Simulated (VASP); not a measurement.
# SiC (v_r1.pb) in VASP: single point with PBE+D3(BJ)

Aim: the single point of SiC (v_r1.pb) with PBE+D3(BJ).

Program: VASP 6.6.1. These are calculated values, not measurements. Logs are shortened: lines on timing, memory, paths and dates and some standing lists are left out, and cuts for length are marked.

### Step 1. The cell of the first run

The cell holds a slab with vacuum, 2 atoms: a = 3.091 Å, b = 3.091 Å, c = 22.005 Å, α = 90.00°, β = 90.00°, γ = 120.00°.

### Step 2. Single point, PBE+D3(BJ)

INCAR

```
SYSTEM = SiC
  PREC = Accurate
  ENCUT = 520
  EDIFF = 1E-6
  ISMEAR = 0
  SIGMA = 0.04
  LREAL = .False.
  LASPH = .True.
  NELM = 120
  ALGO = Normal
  ISIF = 2
  LWAVE = .False.
  LCHARG = .False.
  LDIPOL = .True.
  IDIPOL = 3
  DIPOL = 0.5 0.5 0.682
  GGA = PE
  IVDW = 12
  NBANDS = 11
  GGA_COMPAT = .False.
  NELMDL = -8
```

KPOINTS

```
regular mesh
0
Gamma
  12 12 1
  0 0 0
```

POSCAR

```
SiC
1.0
    3.0912746496      0.0000000000      0.0000000000
   -1.5456373248      2.6771223766      0.0000000000
    0.0000000000      0.0000000000     22.0049972221
Si C
1 1
Direct
    0.3333333333      0.6666666667      0.6811561767
    1.0000000000      0.0000000000      0.6824553603
```

Potentials or basis: VASP PAW PBE potentials, release 64 (Si, C).

The run is started by

```bash
$ cat potpaw_PBE.64/Si/POTCAR potpaw_PBE.64/C/POTCAR > POTCAR
$ mpirun -np 1 vasp_std > vasp.out
```

OUTCAR:

```text
SYSTEM = SiC
   PREC = Accurate
   ENCUT = 520
   EDIFF = 1E-6
   ISMEAR = 0
   LREAL = .False.
   LASPH = .True.
   NELM = 120
   ISIF = 2
   GGA = PE
   IVDW = 12
   NELMDL = -8
 IVDW          = 12

 ion  position               nearest neighbor table
   1  0.333  0.667  0.681-   2 1.78   2 1.78   2 1.78
   2  0.000  0.000  0.682-   1 1.78   1 1.78   1 1.78

  LATTYP: Found a hexagonal cell.
 ALAT       =     3.0912746496
 C/A-ratio  =     7.1184219186

  Lattice vectors:

 A1 = (   3.0912746496,   0.0000000000,   0.0000000000)
 A2 = (  -1.5456373248,   2.6771223766,   0.0000000000)
 A3 = (   0.0000000000,   0.0000000000,  22.0049972221)

Analysis of symmetry for initial positions (statically):
=====================================================================
 Subroutine PRICEL returns:
 Original cell was already a primitive cell.

 Routine SETGRP: Setting up the symmetry group for a
 hexagonal supercell.

 Subroutine GETGRP returns: Found  6 space group operations
 (whereof  6 operations were pure point group operations)
 out of a pool of 24 trial point group operations.

The static configuration has the point symmetry C_3v.

Analysis of symmetry for dynamics (positions and initial velocities):
=====================================================================
 Subroutine PRICEL returns:
 Original cell was already a primitive cell.

 Routine SETGRP: Setting up the symmetry group for a
 hexagonal supercell.

 Subroutine GETGRP returns: Found  6 space group operations
 (whereof  6 operations were pure point group operations)
 out of a pool of 24 trial point group operations.

The dynamic configuration has the point symmetry C_3v.

 Subroutine INISYM returns: Found  6 space group operations
 (whereof  6 operations are pure point group operations),
 and found     1 'primitive' translations

----------------------------------------------------------------------------------------

                                     Primitive cell

  volume of cell :     182.1072

  direct lattice vectors                    reciprocal lattice vectors
     3.091274650  0.000000000  0.000000000     0.323491153  0.186767704  0.000000000
    -1.545637325  2.677122377  0.000000000     0.000000000  0.373535408  0.000000000
     0.000000000  0.000000000 22.004997222     0.000000000  0.000000000  0.045444223

  length of vectors
     3.091274650  3.091274650 22.004997222     0.373535408  0.373535408  0.045444223

  position of ions in fractional coordinates (direct lattice)
     0.333333333  0.666666667  0.681156177
     0.000000000  0.000000000  0.682455360

  ion indices of the primitive-cell ions
   primitive index   ion index
                 1           1
                 2           2

----------------------------------------------------------------------------------------

 KPOINTS: regular mesh

Automatic generation of k-mesh.
 Grid dimensions read from file:
 generate k-points for:   12   12    1

 Generating k-lattice:

  Cartesian coordinates                     Fractional coordinates (reciprocal lattice)
     0.026957596  0.015563975  0.000000000     0.083333333  0.000000000  0.000000000
     0.000000000  0.031127951  0.000000000     0.000000000  0.083333333  0.000000000
     0.000000000  0.000000000  0.045444223     0.000000000  0.000000000  1.000000000

  Length of vectors
     0.031127951  0.031127951  0.045444223

  Shift w.r.t. Gamma in fractional coordinates (k-lattice)
     0.000000000  0.000000000  0.000000000

 Subroutine IBZKPT returns following result:
 ===========================================

 Found     19 irreducible k-points:

 Following reciprocal coordinates:
            Coordinates               Weight
  0.000000  0.000000  0.000000      1.000000
  0.083333  0.000000  0.000000      6.000000
  0.166667  0.000000  0.000000      6.000000
  0.250000  0.000000  0.000000      6.000000
  0.333333  0.000000  0.000000      6.000000
  0.416667  0.000000  0.000000      6.000000
[... 11 lines left out ...]
  0.333333  0.250000  0.000000     12.000000
  0.333333  0.333333  0.000000      2.000000
   k-points           NKPTS =     19   k-points in BZ     NKDIM =     19   number of bands    NBANDS=     11
   number of dos      NEDOS =    301   number of ions     NIONS =      2
   total plane-waves  NPLWV =  96768
   dimension x,y,z NGX =    24 NGY =   24 NGZ =  168
   dimension x,y,z NGXF=    48 NGYF=   48 NGZF=  336
   ions per type =               1   1
   NGX,Y,Z   is equivalent  to a cutoff of  12.91, 12.91, 12.69 a.u.
   NGXF,Y,Z  is equivalent  to a cutoff of  25.81, 25.81, 25.38 a.u.
 SYSTEM =  SiC
   PREC   = accura    normal or accurate (medium, high low for compatibility)
   ISTART =      0    job   : 0-new  1-cont  2-samecut
   ICHARG =      2    charge: 1-file 2-atom 10-const
   ISPIN  =      1    spin polarized calculation?
   LNONCOLLINEAR =      F non collinear calculations
   LSORBIT =      F    spin-orbit coupling
   LASPH  =      T    aspherical Exc in radial PAW
   ENCUT  =  520.0 eV  38.22 Ry    6.18 a.u.   5.75  5.75 40.91*2*pi/ulx,y,z
   NELM   =    120;   NELMIN=  2; NELMDL= -8     # of ELM steps
   EDIFF  = 0.1E-05   stopping-criterion for ELM
   LREAL  =      F    real-space projection
   EDIFFG = 0.1E-04   stopping-criterion for IOM
   NSW    =      0    number of steps for IOM
   IBRION =     -1    ionic relax: 0-MD 1-quasi-New 2-CG
   NFREE  =      0    steps in history (QN), initial steepest desc. (CG)
   ISIF   =      2    stress and relaxation
   ISYM   =      2    0-nonsym 1-usesym 2-fastsym
   POTIM  = 0.5000    time-step for ionic-motion
   TEBEG  =    0.0;   TEEND  =   0.0 temperature during run
   PSTRESS=    0.0 pullay stress
   NELECT =       8.0000    total number of electrons
   NUPDOWN=      -1.0000    fix difference up-down
   EMIN   =  10.00;   EMAX   =-10.00  energy-range for DOS
   EFERMI =   0.00;   METHOD = LEGACY
   ISMEAR =     0;   SIGMA  =   0.04  broadening in eV -4-tet -1-fermi 0-gaus
   EFERMI_NEDOS =   21; number of points for ismear=-14 and -15
   IALGO  =     38    algorithm
   IMIX   =      4    mixing-type and parameters
     AMIX     =   0.40;   BMIX     =  1.00
     AMIX_MAG =   1.60;   BMIX_MAG =  1.00
  volume/ion in A,a.u.               =      91.05       614.46
  Fermi-wavevector in a.u.,A,eV,Ry     =   0.577647  1.091594  4.539937  0.333676
  Thomas-Fermi vector in A             =   1.620635
   LORBIT       =      0    0 simple, 1 ext, 2 COOP (PROOUT), +10 PAW based schemes
   GGA     = PE    functional components
   LHFCALC =     F    Hartree Fock is set to
   AEXX    =    0.0000 exact exchange contribution
   IVDW    =    12    specifies the selected vdW correction
   LEPSILON=     F    determine dielectric tensor
   LRPA    =     F    only Hartree local field effects (RPA)
 non-spin polarized calculation
 Gauss-broadening in eV      SIGMA  =   0.04
  energy-cutoff  :      520.00
  volume of cell :      182.11
 maximum number of plane-waves:      4924
 NGX is ok and might be reduce to    24
   NGX = 11   NGY = 11   NGZ = 81

 dipolmoment           0.000000      0.000000     -0.000000 electrons x Angstroem

 number of electron       8.0000000 magnetization

 dipolmoment           0.000000      0.000000      0.006659 electrons x Angstroem

 Free energy of the ion-electron system (eV)
  ---------------------------------------------------
  ext. energy  EPLUGINS =         0.00000000
  ---------------------------------------------------
  free energy    TOTEN  =       -14.05113985 eV

  energy without entropy =      -14.05113985  energy(sigma->0) =      -14.05113985

 E-fermi :  -3.2926     XC(G=0):  -1.9854

 val. band max:       -3.5257613608   @ k =   0.3333   0.3333   0.0000
 cond. band min:      -0.9860772630   @ k =   0.5000   0.0000   0.0000
 fundamental gap:      2.5396840978
 Fermi energy:        -3.2925737212

 k-point     1 :       0.0000    0.0000    0.0000
  band No.  band energies     occupation
      1     -17.2266      2.00000
      2      -7.3036      2.00000
      3      -4.8495      2.00000
      4      -4.8495      2.00000
      5      -0.4623      0.00000
      6       1.1944      0.00000
      7       1.5270      0.00000
      8       2.1782      0.00000
      9       2.3022      0.00000
     10       3.3845      0.00000
     11       3.9159      0.00000

 k-point     2 :       0.0833    0.0000    0.0000
  band No.  band energies     occupation
      1     -17.1121      2.00000
      2      -7.1836      2.00000
      3      -5.3501      2.00000
      4      -4.9851      2.00000
      5      -0.2741      0.00000
      6       1.3267      0.00000
      7       1.6761      0.00000
      8       2.3436      0.00000
      9       2.4342      0.00000
     10       3.4717      0.00000
     11       3.8709      0.00000

 k-point     3 :       0.1667    0.0000    0.0000
  band No.  band energies     occupation
      1     -16.7724      2.00000
      2      -6.8277      2.00000
      3      -6.5516      2.00000
      4      -5.3209      2.00000
      5       0.1638      0.00000
      6       1.6959      0.00000
      7       2.0898      0.00000
      8       2.5349      0.00000
      9       2.7932      0.00000
     10       3.2585      0.00000
     11       3.9460      0.00000
[... 197 lines left out ...]
 k-point    18 :       0.3333    0.2500    0.0000
  band No.  band energies     occupation
      1     -13.9064      2.00000
      2     -10.7914      2.00000
      3      -8.6980      2.00000
      4      -3.7944      2.00000
      5      -0.7892      0.00000
      6       3.2409      0.00000
      7       3.7890      0.00000
      8       4.8598      0.00000
      9       6.5180      0.00000
     10       6.7556      0.00000
     11       7.0373      0.00000

 k-point    19 :       0.3333    0.3333    0.0000
  band No.  band energies     occupation
      1     -13.6744      2.00000
      2     -10.7821      2.00000
      3      -9.1861      2.00000
      4      -3.5258      2.00000
      5      -0.9659      0.00000
      6       3.3778      0.00000
      7       3.7368      0.00000
      8       5.3114      0.00000
      9       7.0045      0.00000
     10       7.9419      0.00000
     11       8.0363      0.00000

------------------------ aborting loop because EDIFF is reached ----------------------------------------

 vacuum level on the upper side and lower side of the slab       (xc-potential included)         0.062        -0.080

 Edisp (eV)   -0.24415

 E8    (eV) :    -0.0968

  FORCE on cell =-STRESS in cart. coord.  units (eV):
  Direction    XX          YY          ZZ          XY          YZ          ZX
  --------------------------------------------------------------------------------------
  -------------------------------------------------------------------------------------
  Total      -0.02166    -0.02166    -0.01116     0.00000     0.00000     0.00000
  in kB      -0.19058    -0.19058    -0.09815     0.00000     0.00000     0.00000
  external pressure =       -0.16 kB  Pullay stress =        0.00 kB

 VOLUME and BASIS-vectors are now :
 -----------------------------------------------------------------------------
  energy-cutoff  :      520.00
  volume of cell :      182.11
      direct lattice vectors                 reciprocal lattice vectors
     3.091274650  0.000000000  0.000000000     0.323491153  0.186767704  0.000000000
    -1.545637325  2.677122377  0.000000000     0.000000000  0.373535408  0.000000000
     0.000000000  0.000000000 22.004997222     0.000000000  0.000000000  0.045444223

 POSITION                                       TOTAL-FORCE (eV/Angst)
 -----------------------------------------------------------------------------------
     -0.00000      1.78475     14.98884         0.000000     -0.000000      0.160573
      0.00000      0.00000     15.01743        -0.000000      0.000000     -0.160573
 -----------------------------------------------------------------------------------
    total drift:                               -0.000000      0.000000     -0.000013

  FREE ENERGIE OF THE ION-ELECTRON SYSTEM (eV)
  ---------------------------------------------------
  free  energy   TOTEN  =       -14.2952907908 eV

  energy  without entropy=      -14.2952907908  energy(sigma->0) =      -14.29529079

 vacuum level on the upper side and lower side of the slab         1.565         1.419
```

Run time: 90 s. Hardware: 1 thread of Intel Xeon 8259CL, shared host; peak memory 0.31 GiB.

What came out:

- Free energy: -14.2953 eV
- Largest force: 0.161 eV/Å
- Band gap on the k mesh: 2.54 eV, indirect (least direct gap 2.56 eV)
- Dispersion energy per atom: -0.122 eV

Forces on the atoms (eV/Å):
```
Si   0.000  0.000  0.161
C    0.000  0.000 -0.161
```

Levels at points of the mesh, in eV from the valence-band top:
| k point | band 2 | band 3 | band 4 | band 5 | band 6 | band 7 |
| --- | --- | --- | --- | --- | --- | --- |
| (0.00, 0.00, 0.00) | -3.78 | -1.32 | -1.32 | 3.06 | 4.72 | 5.05 |
| (0.50, 0.00, 0.00) | -7.88 | -2.85 | -0.70 | 2.54 | 3.87 | 8.03 |
